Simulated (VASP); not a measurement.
# TiC (Fm-3m) in VASP: single point with PBE

Aim: the single point of TiC with PBE.

Everything below comes from runs of VASP 6.6.1. Logs are shortened: lines on timing, memory, paths and dates and some standing lists are left out, and cuts for length are marked.

## Step 1: The cell of the first run

The structure is cubic, space group Fm-3m (No. 225). The conventional cell has a = 4.332 Å, b = 4.332 Å, c = 4.332 Å, α = 90.00°, β = 90.00°, γ = 90.00°. Ti (site symmetry m-3m) has 6 C at 2.17 Å within 2.9 Å. Within 2.9 Å of C (site symmetry m-3m) lie 6 Ti at 2.17 Å.

## Step 2: Single point, PBE

The input, INCAR:

```
PREC = Accurate
ENCUT = 600
EDIFF = 1E-6
ISMEAR = 1
SIGMA = 0.1
LREAL = Auto
LASPH = T
NELM = 120
ALGO = Normal
ISIF = 2
LWAVE = F
LCHARG = F
GGA = PE
NBANDS = 150
GGA_COMPAT = F
```

The input, KPOINTS:

```
Automatic mesh
0
Gamma
  3 3 3
```

The input, POSCAR:

```
TiC
1.0
   -4.3323432233      4.3323432233      4.3323432233
    4.3323432233     -4.3323432233      4.3323432233
    4.3323432233      4.3323432233     -4.3323432233
Ti C
16 16
Direct
    0.0000000000      0.0000000000      0.0000000000
    0.0000000000      0.2500000000      0.7500000000
    0.0000000000      0.5000000000      0.5000000000
    0.0000000000      0.7500000000      0.2500000000
    0.2500000000      0.0000000000      0.7500000000
    0.2500000000      0.2500000000      0.5000000000
    0.2500000000      0.5000000000      0.2500000000
    0.2500000000      0.7500000000      0.0000000000
    0.5000000000      0.0000000000      0.5000000000
    0.5000000000      0.2500000000      0.2500000000
    0.5000000000      0.5000000000      0.0000000000
    0.5000000000      0.7500000000      0.7500000000
    0.7500000000      0.0000000000      0.2500000000
    0.7500000000      0.2500000000      0.0000000000
    0.7500000000      0.5000000000      0.7500000000
    0.7500000000      0.7500000000      0.5000000000
    0.0000000000      0.0000000000      0.5000000000
    0.0000000000      0.2500000000      0.2500000000
    0.0000000000      0.5000000000      0.0000000000
    0.0000000000      0.7500000000      0.7500000000
    0.2500000000      0.0000000000      0.2500000000
    0.2500000000      0.2500000000      0.0000000000
    0.2500000000      0.5000000000      0.7500000000
    0.2500000000      0.7500000000      0.5000000000
    0.5000000000      0.0000000000      0.0000000000
    0.5000000000      0.2500000000      0.7500000000
    0.5000000000      0.5000000000      0.5000000000
    0.5000000000      0.7500000000      0.2500000000
    0.7500000000      0.0000000000      0.7500000000
    0.7500000000      0.2500000000      0.5000000000
    0.7500000000      0.5000000000      0.2500000000
    0.7500000000      0.7500000000      0.0000000000
```

Potentials or basis: VASP PAW PBE potentials, release 64 (Ti_sv, C).

Started as:

```bash
> cat potpaw_PBE.64/Ti_sv/POTCAR potpaw_PBE.64/C/POTCAR > POTCAR
> mpirun -np 1 vasp_std > vasp.out
```

OUTCAR:

```text
PREC = Accurate
   ENCUT = 600
   EDIFF = 1E-6
   ISMEAR = 1
   LREAL = Auto
   LASPH = T
   NELM = 120
   ISIF = 2
   GGA = PE

 ion  position               nearest neighbor table
   1  0.000  0.000  0.000-  18 2.17  20 2.17  21 2.17  22 2.17  29 2.17  32 2.17
   2  0.000  0.250  0.750-  17 2.17  19 2.17  22 2.17  23 2.17  29 2.17  30 2.17
   3  0.000  0.500  0.500-  18 2.17  20 2.17  23 2.17  24 2.17  30 2.17  31 2.17
   4  0.000  0.750  0.250-  17 2.17  19 2.17  21 2.17  24 2.17  31 2.17  32 2.17
   5  0.250  0.000  0.750-  17 2.17  20 2.17  22 2.17  24 2.17  25 2.17  26 2.17
   6  0.250  0.250  0.500-  17 2.17  18 2.17  21 2.17  23 2.17  26 2.17  27 2.17
[... 24 lines left out ...]
  31  0.750  0.500  0.250-   3 2.17   4 2.17  10 2.17  11 2.17  14 2.17  16 2.17
  32  0.750  0.750  0.000-   1 2.17   4 2.17  11 2.17  12 2.17  13 2.17  15 2.17

  LATTYP: Found a body centered cubic cell.
 ALAT       =     8.6646864466

  Lattice vectors:

 A1 = (  -4.3323432233,   4.3323432233,   4.3323432233)
 A2 = (   4.3323432233,  -4.3323432233,   4.3323432233)
 A3 = (   4.3323432233,   4.3323432233,  -4.3323432233)

Analysis of symmetry for initial positions (statically):
=====================================================================
 Subroutine PRICEL returns following result:

  LATTYP: Found a face centered cubic cell.
 ALAT       =     4.3323432233

  Lattice vectors:

 A1 = (   2.1661716117,  -2.1661716117,   0.0000000000)
 A2 = (   0.0000000000,  -2.1661716117,  -2.1661716117)
 A3 = (   2.1661716117,  -0.0000000000,  -2.1661716117)

  16 primitive cells build up your supercell.

 Routine SETGRP: Setting up the symmetry group for a
 body centered cubic supercell.

 Subroutine GETGRP returns: Found 48 space group operations
 (whereof 48 operations were pure point group operations)
 out of a pool of 48 trial point group operations.

The static configuration has the point symmetry O_h .

Analysis of symmetry for dynamics (positions and initial velocities):
=====================================================================
 Subroutine PRICEL returns following result:

  LATTYP: Found a face centered cubic cell.
 ALAT       =     4.3323432233

  Lattice vectors:

 A1 = (   2.1661716117,  -2.1661716117,   0.0000000000)
 A2 = (   0.0000000000,  -2.1661716117,  -2.1661716117)
 A3 = (   2.1661716117,  -0.0000000000,  -2.1661716117)

  16 primitive cells build up your supercell.

 Routine SETGRP: Setting up the symmetry group for a
 body centered cubic supercell.

 Subroutine GETGRP returns: Found 48 space group operations
 (whereof 48 operations were pure point group operations)
 out of a pool of 48 trial point group operations.

The dynamic configuration has the point symmetry O_h .

 Subroutine INISYM returns: Found 48 space group operations
 (whereof 48 operations are pure point group operations),
 and found    16 'primitive' translations

----------------------------------------------------------------------------------------

                                     Primitive cell

  volume of cell :      20.3287

  direct lattice vectors                    reciprocal lattice vectors
     2.166171612 -2.166171612  0.000000000     0.230821971 -0.230821971  0.230821971
     0.000000000 -2.166171612 -2.166171612    -0.230821971 -0.230821971 -0.230821971
     2.166171612 -0.000000000 -2.166171612     0.230821971  0.230821971 -0.230821971

  length of vectors
     3.063429272  3.063429272  3.063429272     0.399795381  0.399795381  0.399795381

  position of ions in fractional coordinates (direct lattice)
     0.000000000  0.000000000  0.000000000
     0.500000000  0.500000000  0.500000000

  ion indices of the primitive-cell ions
   primitive index   ion index
                 1           1
                 2          29

----------------------------------------------------------------------------------------

 KPOINTS: Automatic mesh

Automatic generation of k-mesh.
 Grid dimensions read from file:
 generate k-points for:    3    3    3

 Generating k-lattice:

  Cartesian coordinates                     Fractional coordinates (reciprocal lattice)
     0.000000000  0.038470328  0.038470328     0.333333333  0.000000000  0.000000000
     0.038470328  0.000000000  0.038470328     0.000000000  0.333333333  0.000000000
     0.038470328  0.038470328  0.000000000     0.000000000  0.000000000  0.333333333

  Length of vectors
     0.054405260  0.054405260  0.054405260

  Shift w.r.t. Gamma in fractional coordinates (k-lattice)
     0.000000000  0.000000000  0.000000000

 Subroutine IBZKPT returns following result:
 ===========================================

 Found      4 irreducible k-points:

 Following reciprocal coordinates:
            Coordinates               Weight
  0.000000  0.000000  0.000000      1.000000
  0.333333  0.000000  0.000000     12.000000
  0.333333  0.333333  0.000000      8.000000
 -0.333333  0.333333  0.333333      6.000000
   k-points           NKPTS =      4   k-points in BZ     NKDIM =      4   number of bands    NBANDS=    150
   number of dos      NEDOS =    301   number of ions     NIONS =     32
   total plane-waves  NPLWV = 216000
   dimension x,y,z NGX =    60 NGY =   60 NGZ =   60
   dimension x,y,z NGXF=   120 NGYF=  120 NGZF=  120
   ions per type =              16  16
   NGX,Y,Z   is equivalent  to a cutoff of  13.29, 13.29, 13.29 a.u.
   NGXF,Y,Z  is equivalent  to a cutoff of  26.59, 26.59, 26.59 a.u.
 SYSTEM =  unknown system
   PREC   = accura    normal or accurate (medium, high low for compatibility)
   ISTART =      0    job   : 0-new  1-cont  2-samecut
   ICHARG =      2    charge: 1-file 2-atom 10-const
   ISPIN  =      1    spin polarized calculation?
   LNONCOLLINEAR =      F non collinear calculations
   LSORBIT =      F    spin-orbit coupling
   LASPH  =      T    aspherical Exc in radial PAW
   ENCUT  =  600.0 eV  44.10 Ry    6.64 a.u.  14.99 14.99 14.99*2*pi/ulx,y,z
   NELM   =    120;   NELMIN=  2; NELMDL= -5     # of ELM steps
   EDIFF  = 0.1E-05   stopping-criterion for ELM
   LREAL  =      T    real-space projection
   EDIFFG = 0.1E-04   stopping-criterion for IOM
   NSW    =      0    number of steps for IOM
   IBRION =     -1    ionic relax: 0-MD 1-quasi-New 2-CG
   NFREE  =      0    steps in history (QN), initial steepest desc. (CG)
   ISIF   =      2    stress and relaxation
   ISYM   =      2    0-nonsym 1-usesym 2-fastsym
   POTIM  = 0.5000    time-step for ionic-motion
   TEBEG  =    0.0;   TEEND  =   0.0 temperature during run
   PSTRESS=    0.0 pullay stress
   NELECT =     256.0000    total number of electrons
   NUPDOWN=      -1.0000    fix difference up-down
   EMIN   =  10.00;   EMAX   =-10.00  energy-range for DOS
   EFERMI =   0.00;   METHOD = LEGACY
   ISMEAR =     1;   SIGMA  =   0.10  broadening in eV -4-tet -1-fermi 0-gaus
   EFERMI_NEDOS =   21; number of points for ismear=-14 and -15
   IALGO  =     38    algorithm
   IMIX   =      4    mixing-type and parameters
     AMIX     =   0.40;   BMIX     =  1.00
     AMIX_MAG =   1.60;   BMIX_MAG =  1.00
  volume/ion in A,a.u.               =      10.16        68.59
  Fermi-wavevector in a.u.,A,eV,Ry     =   1.511513  2.856346 31.084855  2.284672
  Thomas-Fermi vector in A             =   2.621560
   LORBIT       =      0    0 simple, 1 ext, 2 COOP (PROOUT), +10 PAW based schemes
   GGA     = PE    functional components
   LHFCALC =     F    Hartree Fock is set to
   AEXX    =    0.0000 exact exchange contribution
   IVDW    =     0    specifies the selected vdW correction
   LEPSILON=     F    determine dielectric tensor
   LRPA    =     F    only Hartree local field effects (RPA)
 non-spin polarized calculation
 Methfessel and Paxton  Order N= 1 SIGMA  =   0.10
  energy-cutoff  :      600.00
  volume of cell :      325.26
 maximum number of plane-waves:     10885
   NGX = 29   NGY = 29   NGZ = 29

 number of electron     256.0000047 magnetization

 Free energy of the ion-electron system (eV)
  ---------------------------------------------------
  ext. energy  EPLUGINS =         0.00000000
  ---------------------------------------------------
  free energy    TOTEN  =      -299.42728644 eV

  energy without entropy =     -299.43530446  energy(sigma->0) =     -299.42995911

 E-fermi :   9.2885     XC(G=0): -12.6936

 val. band max:        9.1994973334   @ k =  -0.3333   0.3333   0.3333
 cond. band min:       9.3692425661   @ k =   0.0000   0.0000   0.0000
 fundamental gap:      0.1697452327
 Fermi energy:         9.2884927577

 k-point     1 :       0.0000    0.0000    0.0000
  band No.  band energies     occupation
      1     -47.1810      2.00000
      2     -47.1085      2.00000
      3     -47.1085      2.00000
      4     -47.1085      2.00000
      5     -47.1085      2.00000
      6     -47.1085      2.00000
[... 132 lines left out ...]
    139      11.5564      0.00000
    140      11.5564      0.00000

 k-point     2 :       0.3333    0.0000    0.0000
  band No.  band energies     occupation
      1     -47.1685      2.00000
      2     -47.1388      2.00000
      3     -47.1190      2.00000
      4     -47.1190      2.00000
      5     -47.1190      2.00000
      6     -47.1190      2.00000
[... 132 lines left out ...]
    139      11.1490     -0.00000
    140      11.1490     -0.00000

 k-point     3 :       0.3333    0.3333    0.0000
  band No.  band energies     occupation
      1     -47.1476      2.00000
      2     -47.1476      2.00000
      3     -47.1476      2.00000
      4     -47.1266      2.00000
      5     -47.1058      2.00000
      6     -47.1058      2.00000
[... 132 lines left out ...]
    139      11.1131     -0.00000
    140      11.1131     -0.00000

 k-point     4 :      -0.3333    0.3333    0.3333
  band No.  band energies     occupation
      1     -47.1569      2.00000
      2     -47.1296      2.00000
      3     -47.1296      2.00000
      4     -47.1296      2.00000
      5     -47.1296      2.00000
      6     -47.1086      2.00000
[... 132 lines left out ...]
    139      11.9007      0.00000
    140      11.9009      0.00000
 [bands above 140 left out]

------------------------ aborting loop because EDIFF is reached ----------------------------------------

  FORCE on cell =-STRESS in cart. coord.  units (eV):
  Direction    XX          YY          ZZ          XY          YZ          ZX
  --------------------------------------------------------------------------------------
  -------------------------------------------------------------------------------------
  Total        0.2248145      0.2248145      0.2248145      0.0000000      0.0000000     -0.0000000
  in kB        1.1074048      1.1074048      1.1074048      0.0000000      0.0000000     -0.0000000
  external PRESSURE =       1.1074048 kB  Pullay stress =       0.0000000 kB

 VOLUME and BASIS-vectors are now :
 -----------------------------------------------------------------------------
  energy-cutoff  :      600.00
  volume of cell :      325.26
      direct lattice vectors                 reciprocal lattice vectors
    -4.332343223  4.332343223  4.332343223     0.000000000  0.115410985  0.115410985
     4.332343223 -4.332343223  4.332343223     0.115410985  0.000000000  0.115410985
     4.332343223  4.332343223 -4.332343223     0.115410985  0.115410985  0.000000000

 POSITION                                       TOTAL-FORCE (eV/Angst)
 -----------------------------------------------------------------------------------
      0.00000      0.00000      0.00000        -0.000000     -0.000000     -0.000000
      4.33234      2.16617     -2.16617         0.000000      0.000000      0.000000
      4.33234      0.00000      0.00000         0.000000      0.000000      0.000000
      4.33234     -2.16617      2.16617        -0.000000      0.000000      0.000000
      2.16617      4.33234     -2.16617         0.000000     -0.000000      0.000000
      2.16617      2.16617      0.00000        -0.000000     -0.000000     -0.000000
[... 24 lines left out ...]
      0.00000      2.16617      4.33234         0.000000     -0.000000     -0.000000
      0.00000      0.00000      6.49851         0.000000     -0.000000      0.000000
 -----------------------------------------------------------------------------------
    total drift:                               -0.000000     -0.000000      0.000000

  FREE ENERGIE OF THE ION-ELECTRON SYSTEM (eV)
  ---------------------------------------------------
  free  energy   TOTEN  =      -299.4272864389 eV

  energy  without entropy=     -299.4353044603  energy(sigma->0) =     -299.42995911
```

Wall time 16 min (1 thread of Oxide Virtual Turin-like, shared host); peak memory 0.54 GiB.

Results:

```
Free energy            : -299.4273 eV
Pressure               : 0.1 GPa
Band gap on the k mesh : zero (bands 128 and 129 overlap by 0.17 eV)
```

Levels at points of the mesh, in eV from the Fermi level:
```tsv
k point	band 124	band 125	band 126	band 127	band 128	band 129	band 130	band 131	band 132	band 133
(0.00, 0.00, 0.00)	0.08	0.08	0.08	0.08	0.08	0.81	0.81	0.81	1.79	1.79
```

The gap in the log of VASP goes by the Fermi energy; the results here count the filled bands.